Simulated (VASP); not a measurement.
# Si in VASP: further runs

The runs below take Si through relaxation of the atoms, with PBEsol.

All numbers are computed with VASP 6.6.1; they aren't measurements. Logs are shortened: lines on timing, memory, paths and dates and some standing lists are left out, and cuts for length are marked.

## (1) The cell of the first run

The cell holds a slab with vacuum, 2 atoms: a = 3.842 Å, b = 3.842 Å, c = 17.358 Å, α = 90.00°, β = 90.00°, γ = 90.00°.

## (2) Relaxation of the atoms, PBEsol

INCAR reads:

```
  PREC = Accurate
  ENCUT = 520
  EDIFF = 1E-6
  ISMEAR = -1
  SIGMA = 0.02
  LREAL = F
  LASPH = T
  NELM = 60
  ALGO = Normal
  ISIF = 2
  LWAVE = F
  LCHARG = F
  LDIPOL = T
  IDIPOL = 3
  DIPOL = 0.5 0.5 0.500
  GGA = PS
  IBRION = 2
  NSW = 32
  EDIFFG = -0.01
```

KPOINTS reads:

```
Automatic mesh
0
Gamma
  7 7 1
```

POSCAR reads:

```
Si
1.0
    3.8424174389      0.0000000000      0.0000000000
    0.0000000000      3.8424174389      0.0000000000
    0.0000000000      0.0000000000     17.3585000000
Si
2
Direct
    0.7500000000      0.0000000000      0.4662267901
    0.2500000000      0.0000000000      0.5337732099
```

Potentials or basis: VASP PAW PBE potentials, release 64 (Si).

Run with:

```
> cat potpaw_PBE.64/Si/POTCAR > POTCAR
> mpirun -np 1 vasp_std > vasp.out
```

OUTCAR:

```text
PREC = Accurate
   ENCUT = 520
   EDIFF = 1E-6
   ISMEAR = -1
   LREAL = F
   LASPH = T
   NELM = 60
   ISIF = 2
   GGA = PS
   IBRION = 2
   NSW = 32
   EDIFFG = -0.01

 ion  position               nearest neighbor table
   1  0.750  0.000  0.466-   2 2.25   2 2.25
   2  0.250  0.000  0.534-   1 2.25   1 2.25

  LATTYP: Found a simple tetragonal cell.
 ALAT       =     3.8424174389
 C/A-ratio  =     4.5175986930

  Lattice vectors:

 A1 = (   3.8424174389,   0.0000000000,   0.0000000000)
 A2 = (   0.0000000000,   3.8424174389,   0.0000000000)
 A3 = (   0.0000000000,   0.0000000000,  17.3585000000)

Analysis of symmetry for initial positions (statically):
=====================================================================
 Subroutine PRICEL returns:
 Original cell was already a primitive cell.

 Routine SETGRP: Setting up the symmetry group for a
 simple tetragonal supercell.

 Subroutine GETGRP returns: Found  8 space group operations
 (whereof  4 operations were pure point group operations)
 out of a pool of 16 trial point group operations.

The static configuration has the point symmetry C_2h.
 The point group associated with its full space group is D_2h.

Analysis of symmetry for dynamics (positions and initial velocities):
=====================================================================
 Subroutine PRICEL returns:
 Original cell was already a primitive cell.

 Routine SETGRP: Setting up the symmetry group for a
 simple tetragonal supercell.

 Subroutine GETGRP returns: Found  8 space group operations
 (whereof  4 operations were pure point group operations)
 out of a pool of 16 trial point group operations.

The dynamic configuration has the point symmetry C_2h.
 The point group associated with its full space group is D_2h.

 Subroutine INISYM returns: Found  8 space group operations
 (whereof  4 operations are pure point group operations),
 and found     1 'primitive' translations

----------------------------------------------------------------------------------------

                                     Primitive cell

  volume of cell :     256.2839

  direct lattice vectors                    reciprocal lattice vectors
     3.842417439  0.000000000  0.000000000     0.260252827  0.000000000  0.000000000
     0.000000000  3.842417439  0.000000000     0.000000000  0.260252827  0.000000000
     0.000000000  0.000000000 17.358500000     0.000000000  0.000000000  0.057608664

  length of vectors
     3.842417439  3.842417439 17.358500000     0.260252827  0.260252827  0.057608664

  position of ions in fractional coordinates (direct lattice)
     0.750000000  0.000000000  0.466226790
     0.250000000  0.000000000  0.533773210

  ion indices of the primitive-cell ions
   primitive index   ion index
                 1           1
                 2           2

----------------------------------------------------------------------------------------

 KPOINTS: Automatic mesh

Automatic generation of k-mesh.
 Grid dimensions read from file:
 generate k-points for:    7    7    1

 Generating k-lattice:

  Cartesian coordinates                     Fractional coordinates (reciprocal lattice)
     0.037178975  0.000000000  0.000000000     0.142857143  0.000000000  0.000000000
     0.000000000  0.037178975  0.000000000     0.000000000  0.142857143  0.000000000
     0.000000000  0.000000000  0.057608664     0.000000000  0.000000000  1.000000000

  Length of vectors
     0.037178975  0.037178975  0.057608664

  Shift w.r.t. Gamma in fractional coordinates (k-lattice)
     0.000000000  0.000000000  0.000000000

 Subroutine IBZKPT returns following result:
[... 51 lines left out ...]
   NELECT =       8.0000    total number of electrons
   NUPDOWN=      -1.0000    fix difference up-down
   EMIN   =  10.00;   EMAX   =-10.00  energy-range for DOS
   EFERMI =   0.00;   METHOD = LEGACY
   ISMEAR =    -1;   SIGMA  =   0.02  broadening in eV -4-tet -1-fermi 0-gaus
   EFERMI_NEDOS =   21; number of points for ismear=-14 and -15
   IALGO  =     38    algorithm
   IMIX   =      4    mixing-type and parameters
     AMIX     =   0.40;   BMIX     =  1.00
     AMIX_MAG =   1.60;   BMIX_MAG =  1.00
  volume/ion in A,a.u.               =     128.14       864.74
  Fermi-wavevector in a.u.,A,eV,Ry     =   0.515463  0.974084  3.615101  0.265702
  Thomas-Fermi vector in A             =   1.530921
   LORBIT       =      0    0 simple, 1 ext, 2 COOP (PROOUT), +10 PAW based schemes
   GGA     = PS    functional components
   LHFCALC =     F    Hartree Fock is set to
   AEXX    =    0.0000 exact exchange contribution
   IVDW    =     0    specifies the selected vdW correction
   LEPSILON=     F    determine dielectric tensor
   LRPA    =     F    only Hartree local field effects (RPA)
 conjugate gradient relaxation of ions
 non-spin polarized calculation
  energy-cutoff  :      520.00
  volume of cell :      256.28
 maximum number of plane-waves:      6924
 NGX is ok and might be reduce to    30

 dipolmoment           0.000000      0.000000      0.000000 electrons x Angstroem

--------------------------------------- Ionic step        1  -------------------------------------------

 number of electron       8.0000000 magnetization

 Free energy of the ion-electron system (eV)
  ---------------------------------------------------
  ext. energy  EPLUGINS =         0.00000000
  ---------------------------------------------------
  free energy    TOTEN  =        -8.31721596 eV

  energy without entropy =       -8.31100728  energy(sigma->0) =       -8.31411162

------------------------ aborting loop because EDIFF is reached ----------------------------------------

  FORCE on cell =-STRESS in cart. coord.  units (eV):
  Direction    XX          YY          ZZ          XY          YZ          ZX
  --------------------------------------------------------------------------------------
  -------------------------------------------------------------------------------------
  Total       -0.2853132     -2.2998676      0.0099045      0.0000000      0.0000000      0.0000000
  in kB       -1.7836564    -14.3777901      0.0619190      0.0000000      0.0000000      0.0000000
  external PRESSURE =      -5.3665092 kB  Pullay stress =       0.0000000 kB

 VOLUME and BASIS-vectors are now :
 -----------------------------------------------------------------------------
  energy-cutoff  :      520.00
  volume of cell :      256.28
      direct lattice vectors                 reciprocal lattice vectors
     3.842417439  0.000000000  0.000000000     0.260252827  0.000000000  0.000000000
     0.000000000  3.842417439  0.000000000     0.000000000  0.260252827  0.000000000
     0.000000000  0.000000000 17.358500000     0.000000000  0.000000000  0.057608664

 POSITION                                       TOTAL-FORCE (eV/Angst)
 -----------------------------------------------------------------------------------
      2.88181      0.00000      8.09300         0.000000      0.000000     -0.010880
      0.96060      0.00000      9.26550         0.000000     -0.000000      0.010880
 -----------------------------------------------------------------------------------
    total drift:                               -0.000000      0.000000     -0.000000

  FREE ENERGIE OF THE ION-ELECTRON SYSTEM (eV)
  ---------------------------------------------------
  free  energy   TOTEN  =        -8.3172159615 eV

  energy  without entropy=       -8.3110072802  energy(sigma->0) =       -8.31411162

--------------------------------------- Ionic step        2  -------------------------------------------

 number of electron       8.0000000 magnetization

 dipolmoment           0.000000      0.000000     -0.000000 electrons x Angstroem

 Free energy of the ion-electron system (eV)
  ---------------------------------------------------
  ext. energy  EPLUGINS =         0.00000000
  ---------------------------------------------------
  free energy    TOTEN  =        -8.31722451 eV

  energy without entropy =       -8.31097150  energy(sigma->0) =       -8.31409801

 E-fermi :  -3.0589     XC(G=0):  -2.4702

 val. band max:       -3.0740384778   @ k =   0.2857   0.1429   0.0000
 cond. band min:      -3.0488975393   @ k =   0.4286   0.4286   0.0000
 fundamental gap:      0.0251409385
 Fermi energy:        -3.0588913535

 k-point     1 :       0.0000    0.0000    0.0000
  band No.  band energies     occupation
      1     -12.8945      2.00000
      2      -6.7426      2.00000
      3      -4.8223      2.00000
      4      -2.8027      0.00001
      5      -2.1830      0.00000
      6      -1.3096      0.00000
      7       1.4398      0.00000
      8       1.5083      0.00000
[... 155 lines left out ...]
 k-point    16 :       0.4286    0.4286    0.0000
  band No.  band energies     occupation
      1     -10.6819      2.00000
      2      -9.4070      2.00000
      3      -4.2508      2.00000
      4      -4.0550      2.00000
      5      -3.0489      0.75523
      6      -3.0329      0.42776
      7       2.0449      0.00000
      8       2.3175      0.00000

------------------------ aborting loop because EDIFF is reached ----------------------------------------

 vacuum level on the upper side and lower side of the slab       (xc-potential included)        -0.080        -0.080

  FORCE on cell =-STRESS in cart. coord.  units (eV):
  Direction    XX          YY          ZZ          XY          YZ          ZX
  --------------------------------------------------------------------------------------
  -------------------------------------------------------------------------------------
  Total       -0.2944860     -2.2998783      0.0010744      0.0000000      0.0000000     -0.0000000
  in kB       -1.8410009    -14.3778566      0.0067164      0.0000000      0.0000000     -0.0000000
  external PRESSURE =      -5.4040470 kB  Pullay stress =       0.0000000 kB

 VOLUME and BASIS-vectors are now :
 -----------------------------------------------------------------------------
  energy-cutoff  :      520.00
  volume of cell :      256.28
      direct lattice vectors                 reciprocal lattice vectors
     3.842417439  0.000000000  0.000000000     0.260252827  0.000000000  0.000000000
     0.000000000  3.842417439  0.000000000     0.000000000  0.260252827  0.000000000
     0.000000000  0.000000000 17.358500000     0.000000000  0.000000000  0.057608664

 POSITION                                       TOTAL-FORCE (eV/Angst)
 -----------------------------------------------------------------------------------
      2.88181      0.00000      8.09247         0.000000      0.000000     -0.005612
      0.96060      3.84242      9.26603         0.000000      0.000000      0.005612
 -----------------------------------------------------------------------------------
    total drift:                               -0.000000      0.000000     -0.000000

  FREE ENERGIE OF THE ION-ELECTRON SYSTEM (eV)
  ---------------------------------------------------
  free  energy   TOTEN  =        -8.3172245099 eV

  energy  without entropy=       -8.3109715036  energy(sigma->0) =       -8.31409801

 reached required accuracy - stopping structural energy minimisation

 vacuum level on the upper side and lower side of the slab         1.559         1.559
```

Run time: 54 s. Hardware: 1 thread of Intel Xeon Platinum 8488C (Sapphire Rapids), shared host; peak memory 0.34 GiB.

What came out:

* Free energy: -8.3172 eV
* Energy gained by relaxing: 0.0 meV/atom
* Ionic steps: 2
* Largest force after relaxing: 0.006 eV/Å
* Band gap on the k mesh: zero (bands 4 and 5 overlap by 0.51 eV)

Forces on the atoms (eV/Å):
```
Si   0.000  0.000 -0.006
Si   0.000  0.000  0.006
```

Final structure:
```
Si
1.0
     3.84242    0.00000    0.00000
     0.00000    3.84242    0.00000
     0.00000    0.00000   17.35850
Si
2
Direct
  0.75000 0.00000 0.46620
  0.25000 0.00000 0.53380
```

Caveat: the PAW data sets were made with another functional, which shifts forces and pressure a little.

## (3) Relaxation of the atoms, PBEsol

INCAR reads:

```
PREC = Accurate
ENCUT = 520
EDIFF = 1E-7
ISMEAR = -1
SIGMA = 0.02
LREAL = F
LASPH = T
NELM = 60
ALGO = Normal
ISIF = 2
LWAVE = F
LCHARG = F
LDIPOL = T
IDIPOL = 3
DIPOL = 0.5 0.5 0.500
GGA = PS
IBRION = 2
NSW = 60
EDIFFG = -0.01
```

KPOINTS is that of step 2.

POSCAR reads:

```
Si
1.0
    3.8424174388      0.0000000000      0.0000000000
    0.0000000000      3.8424174388      0.0000000000
    0.0000000000      0.0000000000     17.3585000000
Si
2
Direct
    0.7500000000      0.0000000000      0.4608693230
    0.2500000000      0.0000000000      0.5391306770
```

Potentials or basis: VASP PAW PBE potentials, release 64 (Si).

Run with:

```
> cat potpaw_PBE.64/Si/POTCAR > POTCAR
> mpirun -np 1 vasp_std > vasp.out
```

OUTCAR:

```text
PREC = Accurate
   ENCUT = 520
   EDIFF = 1E-7
   ISMEAR = -1
   LREAL = F
   LASPH = T
   NELM = 60
   ISIF = 2
   GGA = PS
   IBRION = 2
   NSW = 60
   EDIFFG = -0.01

 ion  position               nearest neighbor table
   1  0.750  0.000  0.461-   2 2.35   2 2.35
   2  0.250  0.000  0.539-   1 2.35   1 2.35

  LATTYP: Found a simple tetragonal cell.
 ALAT       =     3.8424174388
 C/A-ratio  =     4.5175986931

  Lattice vectors:

 A1 = (   3.8424174388,   0.0000000000,   0.0000000000)
 A2 = (   0.0000000000,   3.8424174388,   0.0000000000)
 A3 = (   0.0000000000,   0.0000000000,  17.3585000000)

Analysis of symmetry for initial positions (statically):
[... 297 lines left out ...]
  band No.  band energies     occupation
      1     -12.8923      2.00000
      2      -6.7447      2.00000
      3      -4.8182      2.00000
      4      -2.8013      0.00001
      5      -2.1858      0.00000
      6      -1.3074      0.00000
      7       1.4334      0.00000
      8       1.5137      0.00000
[... 155 lines left out ...]
 k-point    16 :       0.4286    0.4286    0.0000
  band No.  band energies     occupation
      1     -10.6797      2.00000
      2      -9.4048      2.00000
      3      -4.2504      2.00000
      4      -4.0556      2.00000
      5      -3.0489      0.75293
      6      -3.0340      0.44478
      7       2.0435      0.00000
      8       2.3143      0.00000

------------------------ aborting loop because EDIFF is reached ----------------------------------------

 vacuum level on the upper side and lower side of the slab       (xc-potential included)        -0.008        -0.008

  FORCE on cell =-STRESS in cart. coord.  units (eV):
  Direction    XX          YY          ZZ          XY          YZ          ZX
  --------------------------------------------------------------------------------------
  -------------------------------------------------------------------------------------
  Total       -0.3075154     -2.3015733     -0.0043294      0.0000000      0.0000000      0.0000000
  in kB       -1.9224550    -14.3884530     -0.0270654      0.0000000      0.0000000      0.0000000
  external PRESSURE =      -5.4459911 kB  Pullay stress =       0.0000000 kB
[... 17 lines left out ...]
  FREE ENERGIE OF THE ION-ELECTRON SYSTEM (eV)
  ---------------------------------------------------
  free  energy   TOTEN  =        -8.3172263167 eV

  energy  without entropy=       -8.3109275291  energy(sigma->0) =       -8.31407692

 reached required accuracy - stopping structural energy minimisation

 vacuum level on the upper side and lower side of the slab         1.631         1.631
```

OSZICAR:

```text
N       E                     dE             d eps       ncg     rms          rms(c)
DAV:   1     0.313316777394E+02    0.31332E+02   -0.22389E+03   256   0.623E+02
DAV:   2    -0.636258358779E+01   -0.37694E+02   -0.35906E+02   408   0.748E+01
DAV:   3    -0.852199652211E+01   -0.21594E+01   -0.21504E+01   368   0.254E+01
[... 50 lines left out ...]
DAV:   2    -0.831723404843E+01   -0.26726E-04   -0.82217E-04   336   0.218E-01    0.247E-02
DAV:   3    -0.831722578682E+01    0.82616E-05   -0.39356E-05   464   0.387E-02    0.848E-03
DAV:   4    -0.831722596070E+01   -0.17388E-06   -0.24324E-06   360   0.994E-03    0.498E-03
DAV:   5    -0.831722628171E+01   -0.32101E-06   -0.28283E-07   336   0.332E-03    0.922E-04
DAV:   6    -0.831722631675E+01   -0.35040E-07   -0.27407E-08   344   0.100E-03
   4 F= -.83172263E+01 E0= -.83140769E+01  d E =-.991841E-01
```

Run time: 69 s. Hardware: 1 thread of AMD EPYC 9R45 (Zen 5), shared host; peak memory 0.32 GiB.

What came out:

```
Free energy               : -8.3172 eV
Energy gained by relaxing : 49.6 meV/atom
Ionic steps               : 4
Band gap on the k mesh    : zero (bands 4 and 5 overlap by 0.51 eV)
```

The path:
```csv
step,energy change (eV),largest force (eV/Å),pressure (GPa)
1,0.0000,1.1860,-1.18
2,-0.0870,0.3582,-0.76
3,-0.0988,0.0643,-0.59
4,-0.0992,0.0015,-0.54
```

Final structure:
```yaml
crystal:
  lattice:
    - [3.84242, 0.00000, 0.00000]
    - [0.00000, 3.84242, 0.00000]
    - [0.00000, 0.00000, 17.35850]
  atoms:
    - { symbol: Si, position: [0.75000, 0.00000, 0.46616] }
    - { symbol: Si, position: [0.25000, 0.00000, 0.53384] }
```

Caveat: the PAW data sets were made with another functional, which shifts forces and pressure a little.

(Part 1 of 2 ends here.)

The gap in the log of VASP goes by the Fermi energy; the results here count the filled bands.